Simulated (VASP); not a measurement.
Write the native input for VASP 6.6.1 that does the following.

```yaml
Task: single point
Functional: PBE
Potentials_or_basis: VASP PAW PBE potentials, release 64 (Nb_sv, Ga_d, Se)
Cutoff: 520 eV
k_mesh: 6 × 6 × 2
Occupations: gaussian, width 0.1 eV
Spin: no spin polarisation
Dipole_correction: no
Further_INCAR_settings: ALGO = Normal; EDIFF = 1e-06; NBANDS = 41
```

The structure of Nb3GaSe2 lies in POSCAR:

```
Nb3GaSe2
1.0
    3.4039373553      0.0000000000      0.0000000000
    0.0000000000      3.4039373553      0.0000000000
    0.0000000000      0.0000000000     10.0944138048
Nb Ga Se
3 1 2
Direct
    0.0000000000      0.0000000000      0.6606819503
    0.0000000000      0.0000000000      0.3393180497
    0.5000000000      0.5000000000      0.5000000000
    0.0000000000      0.0000000000      0.0000000000
    0.5000000000      0.5000000000      0.7797293437
    0.5000000000      0.5000000000      0.2202706563
```

The cell was generated, and may not be a known phase.

The input as run:

INCAR

```
PREC     = Accurate       # precision mode
ENCUT    = 520            # plane-wave cutoff, eV
EDIFF    = 1E-6           # SCF threshold, eV
ISMEAR   = 0              # smearing method
SIGMA    = 0.1            # smearing width, eV
LREAL    = F              # projectors in reciprocal space
LASPH    = T              # aspherical terms in the spheres
NELM     = 100            # most SCF steps
ALGO     = Normal         # electronic algorithm
ISIF     = 2              # what is computed and relaxed
LWAVE    = F              # write WAVECAR
LCHARG   = T              # write CHGCAR
GGA      = PE             # functional
LELF     = T              # ELF
LVHAR    = T            
NBANDS   = 41             # bands
```

KPOINTS

```
regular mesh
0
Gamma
  6 6 2
```

Potentials or basis: VASP PAW PBE potentials, release 64 (Nb_sv, Ga_d, Se).

Command:

```console
$ cat potpaw_PBE.64/Nb_sv/POTCAR potpaw_PBE.64/Ga_d/POTCAR potpaw_PBE.64/Se/POTCAR > POTCAR
$ mpirun -np 1 vasp_std > vasp.out
```

Results of the run:

```json
{
  "Pressure": "-0.2 GPa",
  "Largest force": "0.022 eV/Å",
  "Band gap on the k mesh": "zero (bands 32 and 33 overlap by 0.73 eV)"
}
```

Wall time 55 s on 1 thread of Intel(R) Xeon(R) 6975P-C (Granite Rapids) (shared host), peak memory 0.29 GiB.
